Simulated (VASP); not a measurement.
# Si31C32 (a cell with a defect) in VASP: a series of runs, part 2 of 2

VASP 6.6.1. Earlier steps stand in the parts before.

## Step 3: Relaxation of the atoms, PBEsol

Contents of INCAR:

```
SYSTEM = Si31C32
ALGO     = Normal         ! electronic algorithm
EDIFF    = 1E-7           ! SCF threshold, eV
EDIFFG   = -0.03          ! ionic threshold
ENCUT    = 520            ! plane-wave cutoff, eV
GGA      = PS             ! functional
GGA_COMPAT= .FALSE.      
IBRION   = 2              ! ionic algorithm
ISIF     = 2              ! what is computed and relaxed
ISMEAR   = -1             ! smearing method
ISYM     = -1           
LASPH    = .TRUE.         ! aspherical terms in the spheres
LCHARG   = .FALSE.        ! write CHGCAR
LREAL    = Auto         
LWAVE    = .FALSE.        ! write WAVECAR
NELECT   = 254.0        
NELM     = 120            ! most SCF steps
NELMIN   = 4            
NSW      = 100            ! ionic steps
PREC     = Accurate       ! precision mode
SIGMA    = 0.05           ! smearing width, eV
```

Contents of KPOINTS:

```
explicit points
1
Reciprocal
  0.25000000   0.25000000   0.25000000 1
```

Contents of POSCAR:

```
Si31C32
1.0
    8.7137060000      0.0000000000      0.0000000000
    0.0000000000      8.7137060000      0.0000000000
    0.0000000000      0.0000000000      8.7137060000
Si C
31 32
Direct
    0.9983030000      0.0029520000      0.0015420000
    0.0004390000      0.9984370000      0.5052010000
    0.9976880000      0.5010110000      0.9991740000
    0.0034050000      0.5006910000      0.5004920000
    0.5037010000      0.0015150000      0.0046240000
    0.4996250000      0.9968120000      0.4978600000
    0.5022470000      0.4964160000      0.9975030000
    0.2507360000      0.2515880000      0.0000250000
    0.2475240000      0.2483980000      0.5021600000
    0.2524140000      0.7492720000      0.0009400000
    0.2488570000      0.7515460000      0.4964040000
    0.7525800000      0.2500420000      0.9978960000
    0.7519460000      0.2504970000      0.4979540000
    0.7496090000      0.7495460000      0.9964600000
    0.7540190000      0.7508940000      0.4992960000
    0.2505520000      0.9952040000      0.2565870000
    0.2498420000      0.0009340000      0.7466590000
    0.2517260000      0.5020910000      0.2470900000
    0.2478980000      0.4973200000      0.7473560000
    0.7498540000      0.9985110000      0.2547350000
    0.7483770000      0.0033680000      0.7481070000
    0.7500790000      0.4990470000      0.2521410000
    0.7489120000      0.5038460000      0.7537840000
    0.0027110000      0.2534990000      0.2514630000
    0.0011280000      0.2519640000      0.7500890000
    0.9971590000      0.7509350000      0.2544470000
    0.0000160000      0.7489280000      0.7472310000
    0.4984930000      0.2515330000      0.2455480000
    0.4983920000      0.2521020000      0.7504430000
    0.4997560000      0.7475260000      0.2471520000
    0.5022820000      0.7485470000      0.7473180000
    0.1246830000      0.1231600000      0.1235360000
    0.1252330000      0.1262910000      0.6256310000
    0.1238530000      0.6249530000      0.1259760000
    0.1239370000      0.6238930000      0.6279330000
    0.6246960000      0.1288810000      0.1237960000
    0.6255140000      0.1233700000      0.6274610000
    0.6276190000      0.6257240000      0.1300820000
    0.6234850000      0.6218790000      0.6229760000
    0.3762470000      0.3783990000      0.1241340000
    0.3739830000      0.3726340000      0.6222470000
    0.3772530000      0.8718860000      0.1274560000
    0.3748570000      0.8738480000      0.6244670000
    0.8724520000      0.3723470000      0.1263260000
    0.8755620000      0.3743560000      0.6256360000
    0.8722200000      0.8755720000      0.1274750000
    0.8755880000      0.8723690000      0.6245630000
    0.3713160000      0.1218760000      0.3778040000
    0.3714140000      0.1254640000      0.8783540000
    0.3739690000      0.6226020000      0.3791300000
    0.3789230000      0.6270980000      0.8762380000
    0.8761610000      0.1252640000      0.3769750000
    0.8743340000      0.1215770000      0.8761020000
    0.8775140000      0.6250360000      0.3741700000
    0.8748790000      0.6278390000      0.8785710000
    0.1260830000      0.3739650000      0.3751000000
    0.1276040000      0.3749530000      0.8724000000
    0.1268810000      0.8768730000      0.3759770000
    0.1238850000      0.8749970000      0.8756090000
    0.6238610000      0.3758490000      0.3747890000
    0.6239110000      0.3761320000      0.8803830000
    0.6313690000      0.8714830000      0.3728380000
    0.6237890000      0.8743220000      0.8735460000
```

Potentials or basis: VASP PAW PBE potentials, release 64 (Si, C).

Started as:

```bash
$ cat potpaw_PBE.64/Si/POTCAR potpaw_PBE.64/C/POTCAR > POTCAR
$ mpirun -np 1 vasp_std > vasp.out
```

Wall time 34 min (1 thread of Intel Xeon Platinum 8488C (Sapphire Rapids), shared host); peak memory 0.79 GiB.

It converged, with:

- Free energy: -478.1786 eV
- Energy gained by relaxing: 30.1 meV/atom
- Ionic steps: 14
- Largest force after relaxing: 0.022 eV/Å

Forces in eV/Å, atoms in the order of the input:
```
Si   0.006  0.003 -0.001
Si   0.001 -0.002 -0.001
Si   0.002 -0.001 -0.001
Si   0.002 -0.001  0.004
Si  -0.004 -0.007 -0.001
Si   0.005  0.006  0.005
Si   0.002 -0.004  0.006
Si  -0.003  0.007 -0.006
Si   0.006  0.012 -0.001
Si  -0.004 -0.002  0.009
Si   0.004 -0.006  0.001
Si  -0.001  0.005  0.004
Si  -0.003  0.001 -0.005
Si   0.006 -0.010 -0.012
Si  -0.006 -0.006 -0.005
Si   0.002  0.002  0.002
Si   0.003  0.000  0.000
Si  -0.001 -0.006 -0.003
Si  -0.006  0.009  0.008
Si  -0.005  0.001  0.000
Si   0.003 -0.004 -0.005
Si   0.005  0.008  0.003
Si  -0.004 -0.004  0.004
Si  -0.002  0.006 -0.002
Si   0.002  0.004 -0.005
Si   0.007 -0.014  0.006
Si  -0.009 -0.008  0.001
Si   0.000  0.001 -0.002
Si   0.000  0.011 -0.004
Si   0.003  0.016 -0.010
Si  -0.003 -0.005 -0.001
C    0.003 -0.004  0.008
C   -0.005 -0.003 -0.008
C   -0.010  0.002 -0.006
C    0.009  0.009 -0.001
C    0.004 -0.016 -0.006
C   -0.003  0.000 -0.005
C   -0.003  0.007  0.004
C   -0.021 -0.007 -0.003
C   -0.005 -0.002  0.004
C    0.012  0.001 -0.001
C   -0.004  0.011 -0.007
C   -0.001  0.000  0.003
C    0.006  0.004  0.000
C    0.001 -0.003 -0.011
C    0.006 -0.002  0.003
C   -0.004  0.006 -0.009
C    0.000  0.003  0.007
C    0.009 -0.009  0.003
C    0.001 -0.003  0.001
C    0.001  0.009  0.005
C    0.008 -0.002  0.006
C   -0.002 -0.005  0.005
C   -0.011 -0.002  0.005
C    0.001 -0.003 -0.003
C    0.003  0.005  0.007
C    0.002  0.004  0.007
C   -0.005  0.006  0.001
C   -0.005 -0.003  0.000
C    0.010 -0.012  0.005
C    0.001  0.001 -0.002
C   -0.002 -0.002  0.000
C   -0.004  0.000 -0.001
```

The path:
```tsv
step	energy change (eV)	largest force (eV/Å)	pressure (GPa)
1	0.0000	2.8819	5.49
2	-1.0571	2.2038	6.22
3	-1.6096	0.8476	5.56
4	-1.7847	0.5329	5.86
5	-1.7866	0.5318	5.83
6	-1.8622	0.2596	6.06
7	-1.8624	0.2615	6.07
8	-1.8861	0.1477	6.19
9	-1.8863	0.1575	6.20
10	-1.8946	0.0819	6.27
11	-1.8947	0.0782	6.26
12	-1.8967	0.0376	6.29
13	-1.8967	0.0363	6.29
14	-1.8973	0.0223	6.30
```

Final structure:
```
Si C
1.0
     8.71371    0.00000    0.00000
     0.00000    8.71371    0.00000
     0.00000    0.00000    8.71371
Si C
31 32
Cartesian
  0.0007 8.7114 0.0023
  8.7119 8.7093 4.3687
  8.7120 4.3639 0.0005
  8.7129 4.3556 4.3597
  4.3669 8.7095 0.0008
  4.3589 8.7094 4.3600
  4.3589 4.3557 8.7137
  2.1834 2.1805 8.7125
  2.1917 2.1877 4.3641
  2.1855 6.5278 0.0043
  2.2023 6.5148 4.3621
  6.5314 2.1810 0.0048
  6.5172 2.2009 4.3625
  6.5338 6.5320 8.7073
  6.5056 6.5010 4.3906
  2.1837 8.7062 2.1845
  2.1845 0.0002 6.5335
  2.1926 4.3597 2.1947
  2.2026 4.3561 6.5183
  6.5312 0.0010 2.1861
  6.5344 8.7013 6.5366
  6.5176 4.3566 2.2046
  6.5044 4.3866 6.5052
  8.7099 2.1795 2.1850
  0.0035 2.1809 6.5337
  0.0037 6.5295 2.1849
  8.7052 6.5315 6.5370
  4.3627 2.1905 2.1951
  4.3598 2.1993 6.5193
  4.3605 6.5125 2.2063
  4.3900 6.5002 6.5042
  1.0928 1.0894 1.0942
  1.0845 1.0810 5.4477
  1.0854 5.4424 1.0862
  1.0903 5.4491 5.4542
  5.4449 1.0828 1.0870
  5.4527 1.0877 5.4546
  5.4525 5.4489 1.0928
  5.5166 5.5117 5.5151
  3.2693 3.2663 1.0912
  3.1748 3.1717 5.5341
  3.2750 7.6294 1.0885
  3.2729 7.6269 5.4546
  7.6338 3.2703 1.0879
  7.6306 3.2700 5.4554
  7.6269 7.6252 1.0941
  7.6358 7.6318 5.4446
  3.2690 1.0857 3.2699
  3.2734 1.0836 7.6362
  3.1761 5.5288 3.1796
  3.2731 5.4490 7.6298
  7.6332 1.0836 3.2760
  7.6273 1.0894 7.6290
  7.6311 5.4505 3.2730
  7.6347 5.4396 7.6377
  1.0892 3.2648 3.2700
  1.0861 3.2706 7.6359
  1.0864 7.6311 3.2755
  1.0935 7.6242 7.6295
  5.5316 3.1754 3.1796
  5.4533 3.2696 7.6310
  5.4538 7.6265 3.2746
  5.4417 7.6318 7.6369
```

Levels at points of the mesh, in eV from the Fermi level:
```
           k point  band 126  band 127  band 128  band 129  band 130  band 131
(0.25, 0.25, 0.25)     -0.13     -0.01     -0.01      1.23      1.23      1.30
```

Caveat: the cell carries a net charge on a neutralising background, which shifts energy and pressure; the cell is charged against a uniform background, so pressure and absolute levels hang on convention; the PAW data sets were made with another functional, which shifts forces and pressure a little.
